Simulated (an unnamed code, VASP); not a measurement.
Tc in VASP and in the unnamed code

Contents of INCAR:

```
PREC     = Accurate       # precision mode
ENCUT    = 520            # plane-wave cutoff, eV
EDIFF    = 1E-7           # SCF threshold, eV
ISMEAR   = -1             # smearing method
SIGMA    = 0.08           # smearing width, eV
LREAL    = False          # projectors in reciprocal space
LASPH    = True           # aspherical terms in the spheres
NELM     = 80             # most SCF steps
ALGO     = Normal         # electronic algorithm
ISIF     = 2              # what is computed and relaxed
LWAVE    = False          # write WAVECAR
LCHARG   = False          # write CHGCAR
GGA      = PE             # functional
NBANDS   = 20             # bands
```

The input KPOINTS:

```
Automatic mesh
0
Gamma
  17 17 9
```

The input POSCAR:

```
Tc
1.0
    2.6845419187      0.0000000000      0.0000000000
   -1.3422709594      2.3248814992      0.0000000000
    0.0000000000      0.0000000000      4.3089834395
Tc
2
Direct
    0.3333333333      0.6666666667      0.2500000000
    0.6666666667      0.3333333333      0.7500000000
```

Input for the unnamed code:

```yaml
crystal:
  lattice:
    - [2.6845419187, 0.0, 0.0]
    - [-1.3422709594, 2.3248814992, 0.0]
    - [0.0, 0.0, 4.3089834395]
  atoms:
    - { symbol: Tc, position: [0.3333333333, 0.6666666667, 0.25] }
    - { symbol: Tc, position: [0.6666666667, 0.3333333333, 0.75] }
kpoints:
  mp_grid: { grid: [17, 17, 9] }
scf:
  occupations: { method: fermi_dirac, width: 0.08 }
hamiltonian:
  xc: pbe
  pseudopotentials: { kind: all_electron, lapw: { basis_error: 0.001 } }
output:
  forces: true
  stress: true
  eigenvalues: true
```

Change from the starting cell: volume scaled by 0.9405.

Alike in both runs: task single point; functional PBE; k mesh 17 × 17 × 9; occupations fermi-dirac, width 0.08 eV; no spin polarisation.

|  | VASP | unnamed code |
| --- | --- | --- |
| version | VASP 6.6.1 | unnamed code |
| potentials or method | VASP PAW PBE potentials, release 64 (Tc_pv), cutoff 520 eV | all-electron LAPW, scalar-relativistic |

|  | VASP | unnamed code | unnamed code less VASP |
| --- | --- | --- | --- |
| pressure (GPa) | 24.4 | 25.1 | +0.71 |
| traceless stress, the component that is largest in VASP (GPa) | -0.73 | -0.73 | +0.006 |

The unnamed code ran all-electron here, and VASP with PAW potentials.

How long it took:

- unnamed code: 36 s of wall time on 1 thread of an Arm Neoverse V2, started by `dft run input.yaml --threads 1 --pin off --max-ram 2048MiB --backend cpu --events-out ev --progress --plain --runs-dir out`.

Each time is that of a single run on a shared host, so it is rough. A run may also have computed things that aren't shown. The unnamed code was a development build.
